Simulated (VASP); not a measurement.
A run of VASP 6.6.1 is set up as follows.

Contents of INCAR:

```
SYSTEM = Au
  PREC = Accurate
  ENCUT = 500
  EDIFF = 1E-6
  ISMEAR = 0
  SIGMA = 0.15
  LREAL = .FALSE.
  LASPH = .TRUE.
  NELM = 120
  ALGO = Normal
  ISIF = 2
  LWAVE = .FALSE.
  LCHARG = .FALSE.
  NBANDS = 18
  GGA_COMPAT = .FALSE.
```

Contents of KPOINTS:

```
Automatic mesh
0
G
  18 18 10
  0 0 0
```

Contents of POSCAR:

```
Au
1.0
    2.8129984581      0.0000000000      0.0000000000
   -1.4064992291      2.4361281255      0.0000000000
    0.0000000000      0.0000000000      4.8800000000
Au
2
Direct
    0.3333333333      0.6666666667      0.7500000000
    0.6666666667      0.3333333333      0.2500000000
```

Potentials or basis: VASP PAW LDA potentials, release 64 (Au).

Command:

```sh
$ cat potpaw_LDA.64/Au/POTCAR > POTCAR
$ mpirun -np 1 vasp_std > vasp.out
```

Question: Predict the band gap on the k mesh.

Answer: Zero (bands 11 and 12 overlap by 7.12 eV).

Question: What does it give for the pressure?

Answer: -0.6 GPa.

Stress tensor (GPa, compression positive):
```
 0.37  0.00  0.00
 0.00  0.37  0.00
 0.00  0.00 -2.44
```

Caveat: the cell differs from its parent crystal (strain -0.030 along x and y, +0.000 along z); spin-orbit coupling is left out, which moves the levels of the heavy elements.

Timing: the LDA single point behind this (2 atoms in its input) took 47 s on one MPI rank of Intel Xeon (Emerald Rapids). The host was shared, so the time is rough.
